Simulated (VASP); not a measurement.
Input of a VASP 6.6.1 run:

The input INCAR:

```
SYSTEM = Cr
PREC     = Accurate       ! precision mode
ENCUT    = 520            ! plane-wave cutoff, eV
EDIFF    = 1E-6           ! SCF threshold, eV
ISMEAR   = -1             ! smearing method
SIGMA    = 0.1            ! smearing width, eV
LREAL    = .FALSE.        ! projectors in reciprocal space
LASPH    = .TRUE.         ! aspherical terms in the spheres
NELM     = 60             ! most SCF steps
ALGO     = Normal         ! electronic algorithm
ISIF     = 2              ! what is computed and relaxed
LWAVE    = .FALSE.        ! write WAVECAR
LCHARG   = .FALSE.        ! write CHGCAR
GGA      = PE             ! functional
NBANDS   = 19             ! bands
```

KPOINTS

```
regular mesh
0
G
  12 12 12
  0 0 0
```

POSCAR

```
Cr
1.0
    0.0000000000      2.5834634777      2.5834634777
    2.5834634777      0.0000000000      2.5834634777
    2.5834634777      2.5834634777      0.0000000000
Cr
2
Direct
    0.1250000000      0.1250000000      0.1250000000
    0.8750000000      0.8750000000      0.8750000000
```

Potentials or basis: VASP PAW PBE potentials, release 64 (Cr_pv).

The run is started by

```bash
$ cat potpaw_PBE.64/Cr_pv/POTCAR > POTCAR
$ mpirun -np 1 vasp_std > vasp.out
```

**Question.** Predict the pressure.

**Answer.** -3.5 GPa.

**Question.** What does it give for the band gap on the k mesh?

**Answer.** Zero (band 12 reaches 6.07 eV, above the bottom of band 13 at 5.61 eV).

Caveat: the run has no spin polarisation. Spin polarisation is off, so any magnetic state and its effect on volume and gap are missing.

Run time: the PBE single point behind this (2 atoms in its input) took 30 s on one MPI rank of Intel Xeon Platinum 8259CL (Skylake/Cascade Lake). The host was shared with other jobs.
